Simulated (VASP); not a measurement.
## BP (d.b): single point with revPBE+D3(BJ)

Slab: BP (d.b), a slab with vacuum.

```
B P
1.0
     3.21312    0.00000    0.00000
    -1.60656    2.78264    0.00000
     0.00000    0.00000   18.20000
B P
1 1
Cartesian
  0.0000 0.0000 10.8868
  1.6066 0.9275 10.8788
```

| Item | Value |
| --- | --- |
| Program | VASP 6.6.1 |
| Task | single point |
| Functional | revPBE |
| Dispersion | D3(BJ) |
| Potentials or basis | VASP PAW PBE potentials, release 64 (B, P) |
| Cutoff | 420 eV |
| k mesh | 12 × 12 × 1 |
| Occupations | gaussian, width 0.04 eV |
| Spin | no spin polarisation |
| Dipole correction | yes |
| Further INCAR settings | ALGO = Normal; EDIFF = 1e-06; NBANDS = 11; NELMDL = -8 |

```json
{
  "Largest force": "0.020 eV/Å",
  "Band gap on the k mesh": "0.93 eV, direct",
  "Dispersion energy per atom": "-0.277 eV"
}
```

Forces on the atoms (eV/Å):
```
B    0.000  0.000 -0.020
P    0.000  0.000  0.020
```

Levels at points of the mesh, in eV from the valence-band top:
```
           k point  band 1  band 2  band 3  band 4  band 5  band 6  band 7  band 8  band 9
(0.00, 0.00, 0.00)  -13.67   -4.11   -1.62   -1.62    3.78    4.68    4.68    4.83    5.21
(0.50, 0.00, 0.00)  -10.88   -8.31   -3.61   -1.04    1.51    2.87    7.90    8.82    9.34
```

Wall time 86 s on 1 thread of Intel Xeon 8259CL, with other jobs on the host, peak memory 0.26 GiB.

Caveat: the PAW data sets were made with another functional, which shifts forces and pressure a little.
